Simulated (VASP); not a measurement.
# MgSe (gw) (R3m) in VASP: further runs

MgSe (gw) is run at these levels: PBEsol; tasks: single point.

All numbers are computed with VASP 6.6.1; they aren't measurements. Logs are shortened: lines on timing, memory, paths and dates and some standing lists are left out, and cuts for length are marked.

## 1. The cell of the first run

Symmetry: R3m, No. 160, trigonal system. The conventional cell has a = 4.240 Å, b = 4.240 Å, c = 10.199 Å, α = 90.00°, β = 90.00°, γ = 120.00°. Mg (site symmetry 3m) has 4 Se at 2.57 to 2.58 Å within 3.4 Å. Within 3.4 Å of Se (site symmetry 3m) lie 4 Mg at 2.57 to 2.58 Å.

## 2. Single point, PBEsol

The input, INCAR:

```
SYSTEM = MgSe
PREC = Accurate
ENCUT = 600
EDIFF = 1E-6
ISMEAR = 0
SIGMA = 0.01
LREAL = .False.
LASPH = .True.
NELM = 120
ALGO = Normal
ISIF = 2
LWAVE = .False.
LCHARG = .False.
GGA = PS
NBANDS = 11
GGA_COMPAT = .False.
```

The input, KPOINTS:

```
Automatic mesh
0
Gamma
  6 6 6
  0 0 0
```

The input, POSCAR:

```
MgSe
1.0
   -0.0360022542      2.9622143623      2.9622143623
    2.9622143623     -0.0360022542      2.9622143623
    2.9622143623      2.9622143623     -0.0360022542
Mg Se
1 1
Direct
   -0.0011566594     -0.0011566594     -0.0011566594
    0.2511566594      0.2511566594      0.2511566594
```

Potentials or basis: VASP PAW PBE potentials, release 64 (Mg, Se).

Command:

```bash
$ cat potpaw_PBE.64/Mg/POTCAR potpaw_PBE.64/Se/POTCAR > POTCAR
$ mpirun -np 1 vasp_std > vasp.out
```

OUTCAR:

```text
SYSTEM = MgSe
   PREC = Accurate
   ENCUT = 600
   EDIFF = 1E-6
   ISMEAR = 0
   LREAL = .False.
   LASPH = .True.
   NELM = 120
   ISIF = 2
   GGA = PS

 ion  position               nearest neighbor table
   1  0.999  0.999  0.999-   2 2.57   2 2.58   2 2.58   2 2.58
   2  0.251  0.251  0.251-   1 2.57   1 2.58   1 2.58   1 2.58

  LATTYP: Found a trigonal (rhomboedric) cell.
 ALAT       =     4.1893584257
 COS(alpha) =     0.4878101399

  Lattice vectors:

 A1 = (  -0.0360022542,   2.9622143623,   2.9622143623)
 A2 = (   2.9622143623,  -0.0360022542,   2.9622143623)
 A3 = (   2.9622143623,   2.9622143623,  -0.0360022542)

Analysis of symmetry for initial positions (statically):
=====================================================================
 Subroutine PRICEL returns:
 Original cell was already a primitive cell.

 Routine SETGRP: Setting up the symmetry group for a
 trigonal (rhombohedral) supercell.

 Subroutine GETGRP returns: Found  6 space group operations
 (whereof  6 operations were pure point group operations)
 out of a pool of 12 trial point group operations.

The static configuration has the point symmetry C_3v.

Analysis of symmetry for dynamics (positions and initial velocities):
=====================================================================
 Subroutine PRICEL returns:
 Original cell was already a primitive cell.

 Routine SETGRP: Setting up the symmetry group for a
 trigonal (rhombohedral) supercell.

 Subroutine GETGRP returns: Found  6 space group operations
 (whereof  6 operations were pure point group operations)
 out of a pool of 12 trial point group operations.

The dynamic configuration has the point symmetry C_3v.

 Subroutine INISYM returns: Found  6 space group operations
 (whereof  6 operations are pure point group operations),
 and found     1 'primitive' translations

----------------------------------------------------------------------------------------

                                     Primitive cell

  volume of cell :      52.9328

  direct lattice vectors                    reciprocal lattice vectors
    -0.036002254  2.962214362  2.962214362    -0.165746185  0.167785420  0.167785420
     2.962214362 -0.036002254  2.962214362     0.167785420 -0.165746185  0.167785420
     2.962214362  2.962214362 -0.036002254     0.167785420  0.167785420 -0.165746185

  length of vectors
     4.189358426  4.189358426  4.189358426     0.289440309  0.289440309  0.289440309
[... 88 lines left out ...]
   ISYM   =      2    0-nonsym 1-usesym 2-fastsym
   POTIM  = 0.5000    time-step for ionic-motion
   TEBEG  =    0.0;   TEEND  =   0.0 temperature during run
   PSTRESS=    0.0 pullay stress
   NELECT =       8.0000    total number of electrons
   NUPDOWN=      -1.0000    fix difference up-down
   EMIN   =  10.00;   EMAX   =-10.00  energy-range for DOS
   EFERMI =   0.00;   METHOD = LEGACY
   ISMEAR =     0;   SIGMA  =   0.01  broadening in eV -4-tet -1-fermi 0-gaus
   EFERMI_NEDOS =   21; number of points for ismear=-14 and -15
   IALGO  =     38    algorithm
   IMIX   =      4    mixing-type and parameters
     AMIX     =   0.40;   BMIX     =  1.00
     AMIX_MAG =   1.60;   BMIX_MAG =  1.00
  volume/ion in A,a.u.               =      26.47       178.60
  Fermi-wavevector in a.u.,A,eV,Ry     =   0.872027  1.647891 10.346284  0.760430
  Thomas-Fermi vector in A             =   1.991218
   LORBIT       =      0    0 simple, 1 ext, 2 COOP (PROOUT), +10 PAW based schemes
   GGA     = PS    functional components
   LHFCALC =     F    Hartree Fock is set to
   AEXX    =    0.0000 exact exchange contribution
   IVDW    =     0    specifies the selected vdW correction
   LEPSILON=     F    determine dielectric tensor
   LRPA    =     F    only Hartree local field effects (RPA)
 non-spin polarized calculation
 Gauss-broadening in eV      SIGMA  =   0.01
  energy-cutoff  :      600.00
  volume of cell :       52.93
 maximum number of plane-waves:      1784
 NGX is ok and might be reduce to    36
   NGX = 17   NGY = 17   NGZ = 17

 number of electron       8.0000000 magnetization

 Free energy of the ion-electron system (eV)
  ---------------------------------------------------
  ext. energy  EPLUGINS =         0.00000000
  ---------------------------------------------------
  free energy    TOTEN  =        -8.00228291 eV

  energy without entropy =       -8.00228291  energy(sigma->0) =       -8.00228291

 E-fermi :   0.6832     XC(G=0):  -8.3285

 val. band max:        0.6141204993   @ k =   0.0000   0.0000   0.0000
 cond. band min:       3.0114713297   @ k =   0.0000   0.0000   0.0000
 fundamental gap:      2.3973508304
 Fermi energy:         0.6831931950

 k-point     1 :       0.0000    0.0000    0.0000
  band No.  band energies     occupation
      1     -11.0592      2.00000
      2       0.5089      2.00000
      3       0.5089      2.00000
      4       0.6141      2.00000
      5       3.0115      0.00000
      6       7.5088      0.00000
      7       7.5088      0.00000
      8       7.7361      0.00000
      9      10.7740      0.00000
     10      10.7740      0.00000
     11      12.0339      0.00000
[... 309 lines left out ...]
 k-point    24 :      -0.3333    0.5000    0.1667
  band No.  band energies     occupation
      1     -10.3222      2.00000
      2      -2.1133      2.00000
      3      -1.0985      2.00000
      4      -0.7949      2.00000
      5       4.9761      0.00000
      6       6.5878      0.00000
      7       8.8501      0.00000
      8       9.3095      0.00000
      9      11.8263      0.00000
     10      13.3406      0.00000
     11      13.9387      0.00000

 [... further k-points ...]

------------------------ aborting loop because EDIFF is reached ----------------------------------------

  FORCE on cell =-STRESS in cart. coord.  units (eV):
  Direction    XX          YY          ZZ          XY          YZ          ZX
  --------------------------------------------------------------------------------------
  -------------------------------------------------------------------------------------
  Total       -0.1826675     -0.1826675     -0.1826675      0.0903452      0.0903452      0.0903452
  in kB       -5.5289992     -5.5289992     -5.5289992      2.7345794      2.7345794      2.7345794
  external PRESSURE =      -5.5289992 kB  Pullay stress =       0.0000000 kB

 VOLUME and BASIS-vectors are now :
 -----------------------------------------------------------------------------
  energy-cutoff  :      600.00
  volume of cell :       52.93
      direct lattice vectors                 reciprocal lattice vectors
    -0.036002254  2.962214362  2.962214362    -0.165746185  0.167785420  0.167785420
     2.962214362 -0.036002254  2.962214362     0.167785420 -0.165746185  0.167785420
     2.962214362  2.962214362 -0.036002254     0.167785420  0.167785420 -0.165746185

 POSITION                                       TOTAL-FORCE (eV/Angst)
 -----------------------------------------------------------------------------------
      5.88162      5.88162      5.88162        -0.001430     -0.001430     -0.001430
      1.47892      1.47892      1.47892         0.001430      0.001430      0.001430
 -----------------------------------------------------------------------------------
    total drift:                               -0.000034     -0.000034     -0.000034

  FREE ENERGIE OF THE ION-ELECTRON SYSTEM (eV)
  ---------------------------------------------------
  free  energy   TOTEN  =        -8.0022829146 eV

  energy  without entropy=       -8.0022829146  energy(sigma->0) =       -8.00228291
```

OSZICAR:

```text
N       E                     dE             d eps       ncg     rms          rms(c)
DAV:   1     0.268223887523E+02    0.26822E+02   -0.35322E+03   712   0.647E+02
DAV:   2    -0.630880730993E+01   -0.33131E+02   -0.31594E+02   881   0.967E+01
DAV:   3    -0.835303064618E+01   -0.20442E+01   -0.20406E+01   863   0.266E+01
DAV:   4    -0.836783882383E+01   -0.14808E-01   -0.14807E-01   812   0.267E+00
DAV:   5    -0.836796736664E+01   -0.12854E-03   -0.12854E-03   851   0.249E-01    0.291E+00
DAV:   6    -0.804321938381E+01    0.32475E+00   -0.66466E-01   779   0.283E+00    0.172E+00
DAV:   7    -0.800117994251E+01    0.42039E-01   -0.23940E-01   797   0.181E+00    0.946E-01
DAV:   8    -0.800251903640E+01   -0.13391E-02   -0.10677E-02   782   0.523E-01    0.339E-01
DAV:   9    -0.800224340926E+01    0.27563E-03   -0.59456E-04   830   0.113E-01    0.172E-01
DAV:  10    -0.800228085992E+01   -0.37451E-04   -0.35970E-04   776   0.773E-02    0.196E-02
DAV:  11    -0.800228238708E+01   -0.15272E-05   -0.22179E-05   833   0.192E-02    0.191E-02
DAV:  12    -0.800228291461E+01   -0.52753E-06   -0.16888E-06   788   0.620E-03
   1 F= -.80022829E+01 E0= -.80022829E+01  d E =-.497301E-25
```

Run time: 18 s. Hardware: 1 thread of Intel Xeon Platinum 8488C (Sapphire Rapids), shared host; peak memory 0.21 GiB.

Results:

```
Free energy            : -8.0023 eV
Pressure               : -0.6 GPa
Band gap on the k mesh : 2.40 eV, direct
```

Forces in eV/Å, atoms in the order of the input:
```
Mg  -0.001 -0.001 -0.001
Se   0.001  0.001  0.001
```

Stress tensor (GPa, compression positive):
```
-0.55  0.27  0.27
 0.27 -0.55  0.27
 0.27  0.27 -0.55
```

Levels at points of the mesh, in eV from the valence-band top:
```
           k point  band 2  band 3  band 4  band 5  band 6  band 7
(0.00, 0.00, 0.00)   -0.11   -0.11    0.00    2.40    6.89    6.89
(0.50, 0.00, 0.00)   -3.30   -0.45   -0.39    4.06    6.75    6.86
(0.50, 0.50, 0.00)   -3.01   -1.23   -1.13    3.22    4.74   10.43
(0.50, 0.50, 0.50)   -3.26   -0.50   -0.50    3.96    6.68    6.68
```

Caveat: the PAW data sets were made with another functional, which shifts forces and pressure a little. PBEsol gaps usually lie below the measured ones, often by a third to a half.

## 3. Single point, PBEsol

The input, INCAR:

```
PREC = Accurate ; ENCUT = 600
EDIFF = 1E-6 ; ISMEAR = 0
SIGMA = 0.01 ; LREAL = F
LASPH = T ; NELM = 120
ALGO = Normal ; ISIF = 2
LWAVE = F ; LCHARG = F
GGA = PS ; NBANDS = 11
GGA_COMPAT = F
```

The input, KPOINTS:

```
Automatic mesh
0
Gamma
  6 6 6
```

POSCAR is that of step 2.

Potentials or basis: VASP PAW PBE potentials, release 64 (Mg, Se).

Command:

```bash
$ cat potpaw_PBE.64/Mg/POTCAR potpaw_PBE.64/Se/POTCAR > POTCAR
$ mpirun -np 1 vasp_std > vasp.out
```

OUTCAR:

```text
PREC = Accurate
   ENCUT = 600
   EDIFF = 1E-6
   ISMEAR = 0
   LREAL = F
   LASPH = T
   NELM = 120
   ISIF = 2
   GGA = PS

 ion  position               nearest neighbor table
   1  0.999  0.999  0.999-   2 2.57   2 2.58   2 2.58   2 2.58
   2  0.251  0.251  0.251-   1 2.57   1 2.58   1 2.58   1 2.58

  LATTYP: Found a trigonal (rhomboedric) cell.
 ALAT       =     4.1893584257
 COS(alpha) =     0.4878101399

  Lattice vectors:

 A1 = (  -0.0360022542,   2.9622143623,   2.9622143623)
 A2 = (   2.9622143623,  -0.0360022542,   2.9622143623)
 A3 = (   2.9622143623,   2.9622143623,  -0.0360022542)

Analysis of symmetry for initial positions (statically):
=====================================================================
 Subroutine PRICEL returns:
 Original cell was already a primitive cell.

 Routine SETGRP: Setting up the symmetry group for a
 trigonal (rhombohedral) supercell.

 Subroutine GETGRP returns: Found  6 space group operations
 (whereof  6 operations were pure point group operations)
 out of a pool of 12 trial point group operations.

The static configuration has the point symmetry C_3v.

[... 165 lines left out ...]
 fundamental gap:      2.3973508304
 Fermi energy:         0.6831931950

 k-point     1 :       0.0000    0.0000    0.0000
  band No.  band energies     occupation
      1     -11.0592      2.00000
      2       0.5089      2.00000
      3       0.5089      2.00000
      4       0.6141      2.00000
      5       3.0115      0.00000
      6       7.5088      0.00000
      7       7.5088      0.00000
      8       7.7361      0.00000
      9      10.7740      0.00000
     10      10.7740      0.00000
     11      12.0339      0.00000
[... 309 lines left out ...]
 k-point    24 :      -0.3333    0.5000    0.1667
  band No.  band energies     occupation
      1     -10.3222      2.00000
      2      -2.1133      2.00000
      3      -1.0985      2.00000
      4      -0.7949      2.00000
      5       4.9761      0.00000
      6       6.5878      0.00000
      7       8.8501      0.00000
      8       9.3095      0.00000
      9      11.8263      0.00000
     10      13.3406      0.00000
     11      13.9387      0.00000

 [... further k-points ...]
[... 5 lines left out ...]
  --------------------------------------------------------------------------------------
  -------------------------------------------------------------------------------------
  Total       -0.1826675     -0.1826675     -0.1826675      0.0903452      0.0903452      0.0903452
  in kB       -5.5289992     -5.5289992     -5.5289992      2.7345794      2.7345794      2.7345794
  external PRESSURE =      -5.5289992 kB  Pullay stress =       0.0000000 kB

 VOLUME and BASIS-vectors are now :
 -----------------------------------------------------------------------------
  energy-cutoff  :      600.00
  volume of cell :       52.93
      direct lattice vectors                 reciprocal lattice vectors
    -0.036002254  2.962214362  2.962214362    -0.165746185  0.167785420  0.167785420
     2.962214362 -0.036002254  2.962214362     0.167785420 -0.165746185  0.167785420
     2.962214362  2.962214362 -0.036002254     0.167785420  0.167785420 -0.165746185

 POSITION                                       TOTAL-FORCE (eV/Angst)
 -----------------------------------------------------------------------------------
      5.88162      5.88162      5.88162        -0.001430     -0.001430     -0.001430
      1.47892      1.47892      1.47892         0.001430      0.001430      0.001430
 -----------------------------------------------------------------------------------
    total drift:                               -0.000034     -0.000034     -0.000034

  FREE ENERGIE OF THE ION-ELECTRON SYSTEM (eV)
  ---------------------------------------------------
  free  energy   TOTEN  =        -8.0022829146 eV

  energy  without entropy=       -8.0022829146  energy(sigma->0) =       -8.00228291
```

stdout:

```text
POSCAR found type information on POSCAR MgSe
 POSCAR found :  2 types and       2 ions
 scaLAPACK will be used
 -----------------------------------------------------------------------------
|                                                                             |
|                                                                             |
|     You enforced a specific xc type in the INCAR file but a different       |
|     I HOPE YOU KNOW WHAT YOU ARE DOING!                                     |
|                                                                             |
 -----------------------------------------------------------------------------

 LDA part: xc-table for (Slater+PW92), standard interpolation
 POSCAR, INCAR and KPOINTS ok, starting setup
 FFT: planning ... GRIDC
 FFT: planning ... GRID_SOFT
 FFT: planning ... GRID
 WAVECAR not read
 entering main loop
```

It took 20 s on 1 thread of Intel Xeon Platinum 8488C (Sapphire Rapids), shared host; peak memory 0.2 GiB.

Results:

| Quantity | Value |
| --- | --- |
| Free energy | -8.0023 eV |
| Pressure | -0.6 GPa |
| Band gap on the k mesh | 2.40 eV, direct |

Forces in eV/Å, atoms in the order of the input:
```
Mg  -0.001 -0.001 -0.001
Se   0.001  0.001  0.001
```

Caveat: the PAW data sets were made with another functional, which shifts forces and pressure a little.
